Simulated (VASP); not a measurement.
Here is a VASP 6.6.1 calculation.

Contents of POSCAR:

```
GdO
1.0
    3.1132995800      0.0000000000      0.0000000000
   -1.5566497900      2.6961965200      0.0000000000
    0.0000000000      0.0000000000      3.0384261400
Gd O
1 1
Direct
    0.0000000000      0.0000000000      0.0000000000
    0.6666666667      0.3333333333      0.5000000000
```

The input INCAR.step1:

```
ALGO     = Normal         # electronic algorithm
EDIFF    = 1E-5           # SCF threshold, eV
ENCUT    = 520            # plane-wave cutoff, eV
GGA      = PE             # functional
ISIF     = 2              # what is computed and relaxed
ISMEAR   = -1             # smearing method
ISPIN    = 2              # spin polarisation
LASPH    = T              # aspherical terms in the spheres
LMAXMIX  = 6              # l up to which the mixer works
LORBIT   = 11             # projections on sites
LREAL    = F              # projectors in reciprocal space
LWAVE    = T              # write WAVECAR
MAGMOM   = 7 0            # initial moments
NBANDS   = 23             # bands
NELM     = 150            # most SCF steps
PREC     = Accurate       # precision mode
SIGMA    = 0.05           # smearing width, eV
```

Contents of INCAR.step2:

```
AEXX     = 0.25           # exact-exchange fraction
ALGO     = Normal         # electronic algorithm
EDIFF    = 1E-7           # SCF threshold, eV
ENCUT    = 520            # plane-wave cutoff, eV
GGA      = PE             # functional
ISIF     = 2              # what is computed and relaxed
ISMEAR   = -1             # smearing method
ISPIN    = 2              # spin polarisation
ISTART   = 1            
LASPH    = T              # aspherical terms in the spheres
LCHARG   = T              # write CHGCAR
LELF     = T              # ELF
LHFCALC  = T              # exact exchange
LMAXMIX  = 6              # l up to which the mixer works
LORBIT   = 11             # projections on sites
LREAL    = F              # projectors in reciprocal space
LVHAR    = T            
LWAVE    = F              # write WAVECAR
MAGMOM   = 7 0            # initial moments
NBANDS   = 23             # bands
NELM     = 150            # most SCF steps
PREC     = Accurate       # precision mode
PRECFOCK = Normal       
SIGMA    = 0.05           # smearing width, eV
```

Contents of KPOINTS:

```
k-points
0
Gamma
  5 5 5
```

Potentials or basis: VASP PAW PBE potentials, release 64 (Gd, O).

Launch:

```console
$ cat potpaw_PBE.64/Gd/POTCAR potpaw_PBE.64/O/POTCAR > POTCAR
$ cp INCAR.step1 INCAR
$ mpirun -np 1 vasp_std > vasp.out
$ cp INCAR.step2 INCAR
$ mpirun -np 1 vasp_std > vasp.out
```

(1) What does it give for the pressure?

(2) Predict the net moment.

## Answers

(1) 29.9 GPa.

(2) 7.01 μB per cell.

Caveat: the k points lie up to 0.47 Å⁻¹ apart; the PAW data sets were made with another functional, which shifts forces and pressure a little; a cell with one magnetic atom can't hold antiferromagnetic order, which such compounds often take.

The PBE0 single point behind this (2 atoms in its input) took 2.2 h (wall time) on one MPI rank of virtual AMD Turin. The host was shared with other jobs.
